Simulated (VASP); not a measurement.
Set up this calculation in VASP 6.6.1, as the native input.

```
Task                   : single point
Functional             : PBEsol
Potentials or basis    : VASP PAW PBE potentials, release 64 (Ga_d, As)
Cutoff                 : 500 eV
k mesh                 : 4 × 4 × 4
Occupations            : gaussian, width 0.01 eV
Spin                   : no spin polarisation
Dipole correction      : no
Further INCAR settings : ALGO = Normal; EDIFF = 1e-06; NBANDS = 16
```

The structure of GaAs (gw) lies in POSCAR:

```
GaAs
1.0
    0.0143807524      2.8436303531      2.8171173752
    2.8436303531      0.0143807524      2.8171173752
    2.8580111055      2.8580111055      0.0000000000
Ga As
1 1
Direct
    0.0007053333      0.0007053333     -0.0007053333
    0.2492946667      0.2492946667      0.2507053333
```

These files were run (other wordings do the same):

INCAR

```
PREC = Accurate
ENCUT = 500
EDIFF = 1E-6
ISMEAR = 0
SIGMA = 0.01
LREAL = False
LASPH = True
NELM = 120
ALGO = Normal
ISIF = 2
LWAVE = False
LCHARG = True
GGA = PS
LELF = True
LVHAR = True
NBANDS = 16
GGA_COMPAT = False
```

KPOINTS

```
regular mesh
0
Gamma
  4 4 4
```

Potentials or basis: VASP PAW PBE potentials, release 64 (Ga_d, As).

Launch:

```bash
$ cat potpaw_PBE.64/Ga_d/POTCAR potpaw_PBE.64/As/POTCAR > POTCAR
$ mpirun -np 1 vasp_std > vasp.out
```

It gave:

```json
{
  "Pressure": "0.0 GPa",
  "Largest force": "0.006 eV/Å",
  "Band gap on the k mesh": "0.34 eV, direct"
}
```

Caveat: the k points lie up to 0.48 Å⁻¹ apart; the PAW data sets were made with another functional, which shifts forces and pressure a little.

Wall time 27 s on 1 thread of Intel Xeon 8259CL (shared host), peak memory 0.17 GiB.
